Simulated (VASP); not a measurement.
# Cs2HgSe2 (Pbam) in VASP: single point with PBE

Aim: the single point of Cs2HgSe2 with PBE.

Everything below comes from runs of VASP 6.6.1. Logs are shortened: lines on timing, memory, paths and dates and some standing lists are left out, and cuts for length are marked.

## (1) The cell of the first run

Symmetry: Pbam, No. 55, orthorhombic system. The conventional cell has a = 8.185 Å, b = 10.330 Å, c = 4.711 Å, α = 90.00°, β = 90.00°, γ = 90.00°. Cs (site symmetry m) has 6 Se at 3.65 to 3.72 Å and 5 Cs at 3.89 to 4.71 Å and 4 Hg at 4.26 to 4.33 Å within 4.8 Å. Within 3.2 Å of Hg (site symmetry 2/m) lie 2 Se at 2.45 Å. Within 3.2 Å of Se (site symmetry m) lie 1 Hg at 2.45 Å.

## (2) Single point, PBE

INCAR reads:

```
ALGO = Normal ; EDIFF = 1E-6
ENCUT = 520 ; GGA = PE
ISIF = 2 ; ISMEAR = -1
LASPH = T ; LCHARG = F
LREAL = F ; LWAVE = F
NBANDS = 53 ; NELM = 60
PREC = Accurate ; SIGMA = 0.02
```

KPOINTS reads:

```
k-points
0
Gamma
  4 3 6
```

POSCAR reads:

```
Cs2HgSe2
1.0
    8.1849000000      0.0000000000      0.0000000000
    0.0000000000     10.3302000000      0.0000000000
    0.0000000000      0.0000000000      4.7112000000
Cs Hg Se
4 2 4
Direct
    0.3901404814      0.8329790535      0.5000000000
    0.6098595186      0.1670209465      0.5000000000
    0.8901404814      0.6670209465      0.5000000000
    0.1098595186      0.3329790535      0.5000000000
    0.5000000000      0.5000000000      0.0000000000
    0.0000000000      0.0000000000      0.0000000000
    0.2263958180      0.5956455217      0.0000000000
    0.7736041820      0.4043544783      0.0000000000
    0.7263958180      0.9043544783      0.0000000000
    0.2736041820      0.0956455217      0.0000000000
```

Potentials or basis: VASP PAW PBE potentials, release 64 (Cs_sv, Hg, Se).

The run is started by

```console
$ cat potpaw_PBE.64/Cs_sv/POTCAR potpaw_PBE.64/Hg/POTCAR potpaw_PBE.64/Se/POTCAR > POTCAR
$ mpirun -np 1 vasp_std > vasp.out
```

OUTCAR:

```text
EDIFF = 1E-6
   ENCUT = 520
   GGA = PE
   ISIF = 2
   ISMEAR = -1
   LASPH = T
   LREAL = F
   NELM = 60
   PREC = Accurate

 ion  position               nearest neighbor table
   1  0.390  0.833  0.500-
   2  0.610  0.167  0.500-
   3  0.890  0.667  0.500-
   4  0.110  0.333  0.500-
   5  0.500  0.500  0.000-   7 2.45   8 2.45
   6  0.000  0.000  0.000-   9 2.45  10 2.45
   7  0.226  0.596  0.000-   5 2.45
   8  0.774  0.404  0.000-   5 2.45
   9  0.726  0.904  0.000-   6 2.45
  10  0.274  0.096  0.000-   6 2.45

  LATTYP: Found a simple orthorhombic cell.
 ALAT       =     4.7112000000
 B/A-ratio  =     1.7373280693
 C/A-ratio  =     2.1926897606

  Lattice vectors:

 A1 = (   0.0000000000,   0.0000000000,   4.7112000000)
 A2 = (   8.1849000000,   0.0000000000,   0.0000000000)
 A3 = (   0.0000000000,  10.3302000000,   0.0000000000)

Analysis of symmetry for initial positions (statically):
=====================================================================
 Subroutine PRICEL returns:
 Original cell was already a primitive cell.

 Routine SETGRP: Setting up the symmetry group for a
 simple orthorhombic supercell.

 Subroutine GETGRP returns: Found  8 space group operations
 (whereof  4 operations were pure point group operations)
 out of a pool of  8 trial point group operations.

The static configuration has the point symmetry C_2h.
 The point group associated with its full space group is D_2h.

Analysis of symmetry for dynamics (positions and initial velocities):
=====================================================================
 Subroutine PRICEL returns:
 Original cell was already a primitive cell.

 Routine SETGRP: Setting up the symmetry group for a
 simple orthorhombic supercell.

 Subroutine GETGRP returns: Found  8 space group operations
 (whereof  4 operations were pure point group operations)
 out of a pool of  8 trial point group operations.

The dynamic configuration has the point symmetry C_2h.
 The point group associated with its full space group is D_2h.

 Subroutine INISYM returns: Found  8 space group operations
[... 112 lines left out ...]
   EDIFF  = 0.1E-05   stopping-criterion for ELM
   LREAL  =      F    real-space projection
   EDIFFG = 0.1E-04   stopping-criterion for IOM
   NSW    =      0    number of steps for IOM
   IBRION =     -1    ionic relax: 0-MD 1-quasi-New 2-CG
   NFREE  =      0    steps in history (QN), initial steepest desc. (CG)
   ISIF   =      2    stress and relaxation
   ISYM   =      2    0-nonsym 1-usesym 2-fastsym
   POTIM  = 0.5000    time-step for ionic-motion
   TEBEG  =    0.0;   TEEND  =   0.0 temperature during run
   PSTRESS=    0.0 pullay stress
   NELECT =      84.0000    total number of electrons
   NUPDOWN=      -1.0000    fix difference up-down
   EMIN   =  10.00;   EMAX   =-10.00  energy-range for DOS
   EFERMI =   0.00;   METHOD = LEGACY
   ISMEAR =    -1;   SIGMA  =   0.02  broadening in eV -4-tet -1-fermi 0-gaus
   EFERMI_NEDOS =   21; number of points for ismear=-14 and -15
   IALGO  =     38    algorithm
   IMIX   =      4    mixing-type and parameters
     AMIX     =   0.40;   BMIX     =  1.00
     AMIX_MAG =   1.60;   BMIX_MAG =  1.00
  volume/ion in A,a.u.               =      39.83       268.81
  Fermi-wavevector in a.u.,A,eV,Ry     =   0.974429  1.841403 12.918884  0.949511
  Thomas-Fermi vector in A             =   2.104888
   LORBIT       =      0    0 simple, 1 ext, 2 COOP (PROOUT), +10 PAW based schemes
   GGA     = PE    functional components
   LHFCALC =     F    Hartree Fock is set to
   AEXX    =    0.0000 exact exchange contribution
   IVDW    =     0    specifies the selected vdW correction
   LEPSILON=     F    determine dielectric tensor
   LRPA    =     F    only Hartree local field effects (RPA)
 non-spin polarized calculation
  energy-cutoff  :      520.00
  volume of cell :      398.34
 maximum number of plane-waves:     10760
 NGX is ok and might be reduce to    64

 number of electron      83.9999995 magnetization

 Free energy of the ion-electron system (eV)
  ---------------------------------------------------
  ext. energy  EPLUGINS =         0.00000000
  ---------------------------------------------------
  free energy    TOTEN  =       -26.50993194 eV

  energy without entropy =      -26.50993194  energy(sigma->0) =      -26.50993194

 E-fermi :   1.1025     XC(G=0):  -7.9709

 val. band max:        0.6058329249   @ k =   0.2500   0.0000   0.0000
 cond. band min:       2.5052475508   @ k =   0.0000   0.0000   0.0000
 fundamental gap:      1.8994146259
 Fermi energy:         1.1024926278

 k-point     1 :       0.0000    0.0000    0.0000
  band No.  band energies     occupation
      1     -20.3252      2.00000
      2     -20.2891      2.00000
      3     -20.2576      2.00000
      4     -20.2267      2.00000
      5     -11.1436      2.00000
      6     -11.0772      2.00000
[... 1333 lines left out ...]
     52       6.1471      0.00000
     53       6.5923      0.00000

------------------------ aborting loop because EDIFF is reached ----------------------------------------

  FORCE on cell =-STRESS in cart. coord.  units (eV):
  Direction    XX          YY          ZZ          XY          YZ          ZX
  --------------------------------------------------------------------------------------
  -------------------------------------------------------------------------------------
  Total        4.0676125      3.2148900      3.2895190     -0.0000000      0.0000000      0.0000000
  in kB       16.3604975     12.9307304     13.2308983     -0.0000000      0.0000000      0.0000000
  external PRESSURE =      14.1740420 kB  Pullay stress =       0.0000000 kB

 VOLUME and BASIS-vectors are now :
 -----------------------------------------------------------------------------
  energy-cutoff  :      520.00
  volume of cell :      398.34
      direct lattice vectors                 reciprocal lattice vectors
     8.184900000  0.000000000  0.000000000     0.122176203  0.000000000  0.000000000
     0.000000000 10.330200000  0.000000000     0.000000000  0.096803547  0.000000000
     0.000000000  0.000000000  4.711200000     0.000000000  0.000000000  0.212260146

 POSITION                                       TOTAL-FORCE (eV/Angst)
 -----------------------------------------------------------------------------------
      3.19326      8.60484      2.35560        -0.003412      0.000180      0.000000
      4.99164      1.72536      2.35560         0.003412     -0.000180      0.000000
      7.28571      6.89046      2.35560        -0.003412     -0.000180      0.000000
      0.89919      3.43974      2.35560         0.003412      0.000180      0.000000
      4.09245      5.16510      0.00000         0.000000      0.000000      0.000000
      0.00000      0.00000      0.00000         0.000000      0.000000      0.000000
      1.85303      6.15314      0.00000        -0.077195      0.033624      0.000000
      6.33187      4.17706      0.00000         0.077195     -0.033624      0.000000
      5.94548      9.34216      0.00000        -0.077195     -0.033624      0.000000
      2.23942      0.98804      0.00000         0.077195      0.033624      0.000000
 -----------------------------------------------------------------------------------
    total drift:                               -0.000000      0.000000     -0.000000

  FREE ENERGIE OF THE ION-ELECTRON SYSTEM (eV)
  ---------------------------------------------------
  free  energy   TOTEN  =       -26.5099319370 eV

  energy  without entropy=      -26.5099319370  energy(sigma->0) =      -26.50993194
```

OSZICAR:

```text
N       E                     dE             d eps       ncg     rms          rms(c)
DAV:   1     0.609147691063E+03    0.60915E+03   -0.35014E+04  2544   0.134E+03
DAV:   2     0.292431127382E+02   -0.57990E+03   -0.55944E+03  3127   0.266E+02
DAV:   3    -0.291108946345E+02   -0.58354E+02   -0.58126E+02  2923   0.880E+01
DAV:   4    -0.300812580060E+02   -0.97036E+00   -0.96851E+00  2984   0.124E+01
DAV:   5    -0.300936120841E+02   -0.12354E-01   -0.12348E-01  2990   0.133E+00    0.108E+01
DAV:   6    -0.267362849170E+02    0.33573E+01   -0.70896E+00  3348   0.137E+01    0.793E+00
DAV:   7    -0.265339993530E+02    0.20229E+00   -0.21491E+00  2832   0.410E+00    0.421E+00
DAV:   8    -0.265115168681E+02    0.22482E-01   -0.21839E-01  2974   0.243E+00    0.736E-01
DAV:   9    -0.265054466932E+02    0.60702E-02   -0.52767E-02  2814   0.134E+00    0.309E-01
DAV:  10    -0.265083230838E+02   -0.28764E-02   -0.77787E-03  2822   0.347E-01    0.211E-01
DAV:  11    -0.265092989517E+02   -0.97587E-03   -0.11397E-03  2902   0.127E-01    0.110E-01
DAV:  12    -0.265099239192E+02   -0.62497E-03   -0.11065E-03  2719   0.130E-01    0.392E-02
DAV:  13    -0.265099208612E+02    0.30579E-05   -0.30173E-05  3080   0.244E-02    0.134E-02
DAV:  14    -0.265099310391E+02   -0.10178E-04   -0.14757E-05  2785   0.153E-02    0.291E-03
DAV:  15    -0.265099319370E+02   -0.89792E-06   -0.18737E-06  2296   0.465E-03
   1 F= -.26509932E+02 E0= -.26509932E+02  d E =-.225120E-11
```

stdout:

```text
POSCAR found type information on POSCAR CsHgSe
 POSCAR found :  3 types and      10 ions
 scaLAPACK will be used
 LDA part: xc-table for (Slater+PW92), standard interpolation
 POSCAR, INCAR and KPOINTS ok, starting setup
 FFT: planning ... GRIDC
 FFT: planning ... GRID_SOFT
 FFT: planning ... GRID
 WAVECAR not read
 entering main loop
```

Wall time 12 min (1 thread of Intel Xeon (Emerald Rapids), shared host); peak memory 0.71 GiB.

Results:

```
Free energy            : -26.5099 eV
Pressure               : 1.4 GPa
Largest force          : 0.084 eV/Å
Band gap on the k mesh : 1.90 eV (least direct gap 1.92 eV)
```

Forces in eV/Å, atoms in the order of the input:
```
Cs  -0.003  0.000  0.000
Cs   0.003  0.000  0.000
Cs  -0.003  0.000  0.000
Cs   0.003  0.000  0.000
Hg   0.000  0.000  0.000
Hg   0.000  0.000  0.000
Se  -0.077  0.034  0.000
Se   0.077 -0.034  0.000
Se  -0.077 -0.034  0.000
Se   0.077  0.034  0.000
```

Levels at points of the mesh, in eV from the valence-band top:
```tsv
k point	band 39	band 40	band 41	band 42	band 43	band 44	band 45	band 46
(0.00, 0.00, 0.00)	-0.29	-0.19	-0.06	-0.02	1.90	2.86	2.97	3.70
(0.50, 0.00, 0.00)	-0.08	-0.08	0.00	0.00	2.50	2.50	3.31	3.31
(0.00, 0.00, 0.50)	-0.63	-0.58	-0.54	-0.31	2.69	2.77	2.81	2.99
(0.50, 0.00, 0.50)	-0.59	-0.59	-0.09	-0.09	2.42	2.42	2.59	2.59
```

Caveat: spin-orbit coupling is left out, which moves the levels of the heavy elements.
